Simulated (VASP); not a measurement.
# Ga3BSb2 (P4/mmm) in VASP: notebook, part 2 of 3

VASP 6.6.1. Earlier steps stand in the parts before.

### 3 Single point, PBE

This run uses another cell than the first one, of 20.69 Å³/atom.

File INCAR:

```
PREC = Accurate
ENCUT = 520
EDIFF = 1E-6
ISMEAR = 0
SIGMA = 0.1
LREAL = F
LASPH = T
NELM = 60
ALGO = Normal
ISIF = 2
LWAVE = F
LCHARG = F
GGA = PE
NBANDS = 35
```

File KPOINTS:

```
Automatic mesh
0
Gamma
  6 6 2
```

File POSCAR:

```
Ga3BSb2
1.0
    3.0293541500      0.0000000000      0.0000000000
    0.0000000000      3.0293541500      0.0000000000
    0.0000000000      0.0000000000     13.5298404183
Ga B Sb
3 1 2
Direct
    0.0000000000      0.0000000000      0.9015934520
    0.0000000000      0.0000000000      0.0984065480
    0.0000000000      0.0000000000      0.5000000000
    0.5000000000      0.5000000000      0.0000000000
    0.5000000000      0.5000000000      0.3010787420
    0.5000000000      0.5000000000      0.6989212580
```

Potentials or basis: VASP PAW PBE potentials, release 64 (Ga_d, B, Sb).

Started as:

```bash
> cat potpaw_PBE.64/Ga_d/POTCAR potpaw_PBE.64/B/POTCAR potpaw_PBE.64/Sb/POTCAR > POTCAR
> mpirun -np 1 vasp_std > vasp.out
```

OUTCAR:

```text
PREC = Accurate
   ENCUT = 520
   EDIFF = 1E-6
   ISMEAR = 0
   LREAL = F
   LASPH = T
   NELM = 60
   ISIF = 2
   GGA = PE

 ion  position               nearest neighbor table
   1  0.000  0.000  0.902-   4 2.52   4 2.52   4 2.52   4 2.52   2 2.66
   2  0.000  0.000  0.098-   4 2.52   4 2.52   4 2.52   4 2.52   1 2.66
   3  0.000  0.000  0.500-
   4  0.500  0.500  0.000-   1 2.52   2 2.52   1 2.52   2 2.52   1 2.52   2 2.52   1 2.52   2 2.52

   5  0.500  0.500  0.301-
   6  0.500  0.500  0.699-

  LATTYP: Found a simple tetragonal cell.
 ALAT       =     3.0293541500
 C/A-ratio  =     4.4662458558

  Lattice vectors:

 A1 = (   3.0293541500,   0.0000000000,   0.0000000000)
 A2 = (   0.0000000000,   3.0293541500,   0.0000000000)
 A3 = (   0.0000000000,   0.0000000000,  13.5298404183)

Analysis of symmetry for initial positions (statically):
=====================================================================
 Subroutine PRICEL returns:
 Original cell was already a primitive cell.

 Routine SETGRP: Setting up the symmetry group for a
 simple tetragonal supercell.

 Subroutine GETGRP returns: Found 16 space group operations
 (whereof 16 operations were pure point group operations)
 out of a pool of 16 trial point group operations.

The static configuration has the point symmetry D_4h.

Analysis of symmetry for dynamics (positions and initial velocities):
=====================================================================
 Subroutine PRICEL returns:
 Original cell was already a primitive cell.

 Routine SETGRP: Setting up the symmetry group for a
 simple tetragonal supercell.

 Subroutine GETGRP returns: Found 16 space group operations
 (whereof 16 operations were pure point group operations)
 out of a pool of 16 trial point group operations.

The dynamic configuration has the point symmetry D_4h.

 Subroutine INISYM returns: Found 16 space group operations
 (whereof 16 operations are pure point group operations),
 and found     1 'primitive' translations

----------------------------------------------------------------------------------------

                                     Primitive cell

  volume of cell :     124.1632

  direct lattice vectors                    reciprocal lattice vectors
     3.029354150  0.000000000  0.000000000     0.330103365  0.000000000  0.000000000
     0.000000000  3.029354150  0.000000000     0.000000000  0.330103365  0.000000000
     0.000000000  0.000000000 13.529840418     0.000000000  0.000000000  0.073910702

  length of vectors
     3.029354150  3.029354150 13.529840418     0.330103365  0.330103365  0.073910702

  position of ions in fractional coordinates (direct lattice)
     0.000000000  0.000000000  0.901593452
     0.000000000  0.000000000  0.098406548
     0.000000000  0.000000000  0.500000000
     0.500000000  0.500000000  0.000000000
     0.500000000  0.500000000  0.301078742
     0.500000000  0.500000000  0.698921258

  ion indices of the primitive-cell ions
   primitive index   ion index
                 1           1
                 2           2
                 3           3
                 4           4
                 5           5
                 6           6

[... 26 lines left out ...]
 Following reciprocal coordinates:
            Coordinates               Weight
  0.000000  0.000000  0.000000      1.000000
  0.166667  0.000000  0.000000      4.000000
  0.333333  0.000000  0.000000      4.000000
  0.500000  0.000000  0.000000      2.000000
  0.166667  0.166667  0.000000      4.000000
  0.333333  0.166667  0.000000      8.000000
[... 12 lines left out ...]
  0.500000  0.333333  0.500000      4.000000
  0.500000  0.500000  0.500000      1.000000
   k-points           NKPTS =     20   k-points in BZ     NKDIM =     20   number of bands    NBANDS=     35
   number of dos      NEDOS =    301   number of ions     NIONS =      6
   total plane-waves  NPLWV =  62208
   dimension x,y,z NGX =    24 NGY =   24 NGZ =  108
   dimension x,y,z NGXF=    48 NGYF=   48 NGZF=  216
   ions per type =               3   1   2
   NGX,Y,Z   is equivalent  to a cutoff of  13.17, 13.17, 13.27 a.u.
   NGXF,Y,Z  is equivalent  to a cutoff of  26.34, 26.34, 26.54 a.u.
 SYSTEM =  unknown system
   PREC   = accura    normal or accurate (medium, high low for compatibility)
   ISTART =      0    job   : 0-new  1-cont  2-samecut
   ICHARG =      2    charge: 1-file 2-atom 10-const
   ISPIN  =      1    spin polarized calculation?
   LNONCOLLINEAR =      F non collinear calculations
   LSORBIT =      F    spin-orbit coupling
   LASPH  =      T    aspherical Exc in radial PAW
   ENCUT  =  520.0 eV  38.22 Ry    6.18 a.u.   5.63  5.63 25.16*2*pi/ulx,y,z
   NELM   =     60;   NELMIN=  2; NELMDL= -5     # of ELM steps
   EDIFF  = 0.1E-05   stopping-criterion for ELM
   LREAL  =      F    real-space projection
   EDIFFG = 0.1E-04   stopping-criterion for IOM
   NSW    =      0    number of steps for IOM
   IBRION =     -1    ionic relax: 0-MD 1-quasi-New 2-CG
   NFREE  =      0    steps in history (QN), initial steepest desc. (CG)
   ISIF   =      2    stress and relaxation
   ISYM   =      2    0-nonsym 1-usesym 2-fastsym
   POTIM  = 0.5000    time-step for ionic-motion
   TEBEG  =    0.0;   TEEND  =   0.0 temperature during run
   PSTRESS=    0.0 pullay stress
   NELECT =      52.0000    total number of electrons
   NUPDOWN=      -1.0000    fix difference up-down
   EMIN   =  10.00;   EMAX   =-10.00  energy-range for DOS
   EFERMI =   0.00;   METHOD = LEGACY
   ISMEAR =     0;   SIGMA  =   0.10  broadening in eV -4-tet -1-fermi 0-gaus
   EFERMI_NEDOS =   21; number of points for ismear=-14 and -15
   IALGO  =     38    algorithm
   IMIX   =      4    mixing-type and parameters
     AMIX     =   0.40;   BMIX     =  1.00
     AMIX_MAG =   1.60;   BMIX_MAG =  1.00
  volume/ion in A,a.u.               =      20.69       139.65
  Fermi-wavevector in a.u.,A,eV,Ry     =   1.224837  2.314607 20.411815  1.500226
  Thomas-Fermi vector in A             =   2.359897
   LORBIT       =      0    0 simple, 1 ext, 2 COOP (PROOUT), +10 PAW based schemes
   GGA     = PE    functional components
   LHFCALC =     F    Hartree Fock is set to
   AEXX    =    0.0000 exact exchange contribution
   IVDW    =     0    specifies the selected vdW correction
   LEPSILON=     F    determine dielectric tensor
   LRPA    =     F    only Hartree local field effects (RPA)
 non-spin polarized calculation
 Gauss-broadening in eV      SIGMA  =   0.10
  energy-cutoff  :      520.00
  volume of cell :      124.16
 maximum number of plane-waves:      3392
 NGX is ok and might be reduce to    24

 number of electron      52.0000038 magnetization

 Free energy of the ion-electron system (eV)
  ---------------------------------------------------
  ext. energy  EPLUGINS =         0.00000000
  ---------------------------------------------------
  free energy    TOTEN  =       -20.58346008 eV

  energy without entropy =      -20.56204507  energy(sigma->0) =      -20.57275258

 E-fermi :   6.4280     XC(G=0): -10.4624

 val. band max:        6.3941401504   @ k =   0.3333   0.1667   0.0000
 cond. band min:       6.4302189155   @ k =   0.3333   0.1667   0.0000
 fundamental gap:      0.0360787651
 Fermi energy:         6.4279803325

 k-point     1 :       0.0000    0.0000    0.0000
  band No.  band energies     occupation
      1      -8.5994      2.00000
      2      -8.5294      2.00000
      3      -8.4332      2.00000
      4      -8.4193      2.00000
      5      -8.4193      2.00000
      6      -8.3745      2.00000
[... 749 lines left out ...]
     34       7.7543      0.00000
     35       7.9687      0.00000

------------------------ aborting loop because EDIFF is reached ----------------------------------------

  FORCE on cell =-STRESS in cart. coord.  units (eV):
  Direction    XX          YY          ZZ          XY          YZ          ZX
  --------------------------------------------------------------------------------------
  -------------------------------------------------------------------------------------
  Total       -0.1560087     -0.1560087      0.2954213      0.0000000      0.0000000      0.0000000
  in kB       -2.0131066     -2.0131066      3.8120587      0.0000000      0.0000000      0.0000000
  external PRESSURE =      -0.0713848 kB  Pullay stress =       0.0000000 kB

 VOLUME and BASIS-vectors are now :
 -----------------------------------------------------------------------------
  energy-cutoff  :      520.00
  volume of cell :      124.16
      direct lattice vectors                 reciprocal lattice vectors
     3.029354150  0.000000000  0.000000000     0.330103365  0.000000000  0.000000000
     0.000000000  3.029354150  0.000000000     0.000000000  0.330103365  0.000000000
     0.000000000  0.000000000 13.529840418     0.000000000  0.000000000  0.073910702

 POSITION                                       TOTAL-FORCE (eV/Angst)
 -----------------------------------------------------------------------------------
      0.00000      0.00000     12.19842        -0.000000      0.000000     -0.026982
      0.00000      0.00000      1.33142         0.000000     -0.000000      0.026982
      0.00000      0.00000      6.76492         0.000000      0.000000     -0.000000
      1.51468      1.51468      0.00000         0.000000      0.000000     -0.000000
      1.51468      1.51468      4.07355         0.000000      0.000000      0.016065
      1.51468      1.51468      9.45629         0.000000     -0.000000     -0.016065
 -----------------------------------------------------------------------------------
    total drift:                                0.000000      0.000000      0.000000

  FREE ENERGIE OF THE ION-ELECTRON SYSTEM (eV)
  ---------------------------------------------------
  free  energy   TOTEN  =       -20.5834600764 eV

  energy  without entropy=      -20.5620450744  energy(sigma->0) =      -20.57275258
```

OSZICAR:

```text
N       E                     dE             d eps       ncg     rms          rms(c)
DAV:   1     0.380436524555E+03    0.38044E+03   -0.23482E+04  1425   0.211E+03
DAV:   2     0.301371611314E+02   -0.35030E+03   -0.33920E+03  1512   0.500E+02
DAV:   3    -0.195104128695E+02   -0.49648E+02   -0.48394E+02  1681   0.143E+02
DAV:   4    -0.219238971408E+02   -0.24135E+01   -0.23520E+01  1602   0.310E+01
DAV:   5    -0.220049226569E+02   -0.81026E-01   -0.79815E-01  1972   0.535E+00    0.520E+00
DAV:   6    -0.220857509369E+02   -0.80828E-01   -0.25586E+01  1819   0.140E+01    0.456E+00
DAV:   7    -0.205749121320E+02    0.15108E+01   -0.83455E+00  1596   0.755E+00    0.164E+00
DAV:   8    -0.205872554906E+02   -0.12343E-01   -0.39651E-01  1665   0.263E+00    0.828E-01
DAV:   9    -0.205838127076E+02    0.34428E-02   -0.26916E-02  1808   0.773E-01    0.120E-01
DAV:  10    -0.205834680183E+02    0.34469E-03   -0.30348E-03  1762   0.352E-01    0.601E-02
DAV:  11    -0.205834619401E+02    0.60782E-05   -0.52856E-04  1749   0.935E-02    0.288E-02
DAV:  12    -0.205834669205E+02   -0.49803E-05   -0.62888E-05  1889   0.435E-02    0.147E-02
DAV:  13    -0.205834603974E+02    0.65230E-05   -0.22513E-05  1637   0.250E-02    0.520E-03
DAV:  14    -0.205834600764E+02    0.32098E-06   -0.30876E-06  1442   0.783E-03
   1 F= -.20583460E+02 E0= -.20572753E+02  d E =-.214150E-01
```

stdout:

```text
POSCAR found type information on POSCAR GaB Sb
 POSCAR found :  3 types and       6 ions
 scaLAPACK will be used
 LDA part: xc-table for (Slater+PW92), standard interpolation
 POSCAR, INCAR and KPOINTS ok, starting setup
 FFT: planning ... GRIDC
 FFT: planning ... GRID_SOFT
 FFT: planning ... GRID
 WAVECAR not read
 entering main loop
```

It took 89 s on 1 thread of Intel Xeon Platinum 8259CL at 2.50GHz (Skylake/Cascade Lake), shared host; peak memory 0.28 GiB.

What came out:

```
Free energy            : -20.5835 eV
Pressure               : 0.0 GPa
Largest force          : 0.027 eV/Å
Band gap on the k mesh : zero (bands 26 and 27 overlap by 4.87 eV)
```

Forces in eV/Å, atoms in the order of the input:
```
Ga   0.000  0.000 -0.027
Ga   0.000  0.000  0.027
Ga   0.000  0.000  0.000
B    0.000  0.000  0.000
Sb   0.000  0.000  0.016
Sb   0.000  0.000 -0.016
```

Levels at points of the mesh, in eV from the Fermi level:
```tsv
k point	band 23	band 24	band 25	band 26	band 27	band 28	band 29	band 30
(0.00, 0.00, 0.00)	1.14	1.44	1.44	1.73	4.01	4.01	4.17	4.17
(0.50, 0.00, 0.00)	-3.55	-3.50	-3.23	-0.50	0.07	0.74	1.62	3.39
(0.50, 0.50, 0.00)	-3.22	-3.20	-3.20	-2.04	-0.91	0.31	0.44	0.44
(0.00, 0.00, 0.50)	-0.98	1.44	1.44	3.56	3.95	3.95	4.23	4.24
(0.50, 0.00, 0.50)	-3.92	-2.77	-2.46	-1.39	-0.65	1.61	2.61	3.39
(0.50, 0.50, 0.50)	-3.43	-2.99	-2.99	-2.05	-0.85	0.15	0.16	0.16
```

Caveat: spin-orbit coupling is left out, which moves the levels of the heavy elements.

(Continued in part 3 of 3.)

The gap in the log of VASP goes by the Fermi energy; the results here count the filled bands.